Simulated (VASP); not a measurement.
Set up this calculation in VASP 6.6.1, as the native input.

- Task: single point
- Functional: r2SCAN
- Potentials or basis: VASP PAW PBE potentials, release 64 (Re)
- Cutoff: 660 eV
- k mesh: 12 × 12 × 12
- Occupations: fermi-dirac, width 0.08 eV
- Spin: no spin polarisation
- Dipole correction: no
- Further INCAR settings: ALGO = Normal; EDIFF = 1e-06; NBANDS = 10

Crystal: Re.

```
Re
1.0
     2.58033    0.00000    0.00000
     0.00000    2.58033    0.00000
     0.00000    0.00000    2.58033
Re
1
Direct
  0.00000 0.00000 0.00000
```

This isn't the form of Re at room conditions, which is hcp.

One way to write it, as run:

POSCAR

```
Re
1.0
    2.5803325610      0.0000000000      0.0000000000
    0.0000000000      2.5803325610      0.0000000000
    0.0000000000      0.0000000000      2.5803325610
Re
1
Direct
    0.0000000000      0.0000000000      0.0000000000
```

INCAR.step1

```
PREC     = Accurate       # precision mode
ENCUT    = 660            # plane-wave cutoff, eV
ISMEAR   = -1             # smearing method
SIGMA    = 0.08           # smearing width, eV
LREAL    = F              # projectors in reciprocal space
LASPH    = T              # aspherical terms in the spheres
NELM     = 120            # most SCF steps
NBANDS   = 10             # bands
GGA      = PE             # functional
ALGO     = Normal         # electronic algorithm
EDIFF    = 1E-5           # SCF threshold, eV
LWAVE    = T              # write WAVECAR
LCHARG   = F              # write CHGCAR
GGA_COMPAT= F
```

INCAR.step2

```
PREC     = Accurate       # precision mode
ENCUT    = 660            # plane-wave cutoff, eV
EDIFF    = 1E-6           # SCF threshold, eV
ISMEAR   = -1             # smearing method
SIGMA    = 0.08           # smearing width, eV
LREAL    = F              # projectors in reciprocal space
LASPH    = T              # aspherical terms in the spheres
NELM     = 120            # most SCF steps
ALGO     = Normal         # electronic algorithm
ISIF     = 2              # what is computed and relaxed
LWAVE    = F              # write WAVECAR
LCHARG   = F              # write CHGCAR
METAGGA  = R2SCAN         # meta-GGA
LMIXTAU  = T            
NBANDS   = 10             # bands
ISTART   = 1            
GGA_COMPAT= F
```

KPOINTS

```
Automatic mesh
0
Gamma
  12 12 12
```

Potentials or basis: VASP PAW PBE potentials, release 64 (Re).

Launch:

```bash
$ cat potpaw_PBE.64/Re/POTCAR > POTCAR
$ cp INCAR.step1 INCAR
$ mpirun -np 1 vasp_std > vasp.out
$ cp INCAR.step2 INCAR
$ mpirun -np 1 vasp_std > vasp.out
```

Results of the run:

The pressure is -5.6 GPa. The band gap on the k mesh is zero (an odd number of electrons rules out a gap without spin polarisation).

Caveat: the cell stands under tension; the PAW data sets were made with another functional, which shifts forces and pressure a little; spin-orbit coupling is left out, which moves the levels of the heavy elements.

Run time: 40 s on 1 thread of Intel Xeon 8481C (shared host), peak memory 0.16 GiB.
